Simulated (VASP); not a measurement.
Write the native input for VASP 6.6.1 that does the following.

```
Task                   : single point
Functional             : PBEsol
Potentials or basis    : VASP PAW PBE potentials, release 64 (Rh_pv)
Cutoff                 : 520 eV
k mesh                 : 11 × 11 × 6
Occupations            : fermi-dirac, width 0.05 eV
Spin                   : no spin polarisation
Dipole correction      : no
Further INCAR settings : ALGO = Normal; EDIFF = 1e-06; NBANDS = 22
```

The structure of Rh lies in POSCAR:

```
Rh
1.0
    2.6322390405      0.0000000000      0.0000000000
   -1.3161195202      2.2795858779      0.0000000000
    0.0000000000      0.0000000000      4.2599586703
Rh
2
Direct
    0.3333333333      0.6666666667      0.2500000000
    0.6666666667      0.3333333333      0.7500000000
```

This isn't the form of Rh at room conditions, which is fcc.

One way to write it, as run:

INCAR

```
PREC     = Accurate       # precision mode
ENCUT    = 520            # plane-wave cutoff, eV
EDIFF    = 1E-6           # SCF threshold, eV
ISMEAR   = -1             # smearing method
SIGMA    = 0.05           # smearing width, eV
LREAL    = False          # projectors in reciprocal space
LASPH    = True           # aspherical terms in the spheres
NELM     = 80             # most SCF steps
ALGO     = Normal         # electronic algorithm
ISIF     = 2              # what is computed and relaxed
LWAVE    = False          # write WAVECAR
LCHARG   = True           # write CHGCAR
GGA      = PS             # functional
LELF     = True           # ELF
LVHAR    = True         
NBANDS   = 22             # bands
```

KPOINTS

```
regular mesh
0
Gamma
  11 11 6
```

Potentials or basis: VASP PAW PBE potentials, release 64 (Rh_pv).

Launch:

```sh
$ cat potpaw_PBE.64/Rh_pv/POTCAR > POTCAR
$ mpirun -np 1 vasp_std > vasp.out
```

It gave:

```json
{
 "Pressure": "19.9 GPa",
 "Band gap on the k mesh": "zero (bands 15 and 16 overlap by 2.69 eV)"
}
```

Caveat: the cell stands under pressure; the PAW data sets were made with another functional, which shifts forces and pressure a little.

Wall time 21 s on 1 thread of Intel(R) Xeon(R) Platinum 8559C (Emerald Rapids) (shared host), peak memory 0.15 GiB.
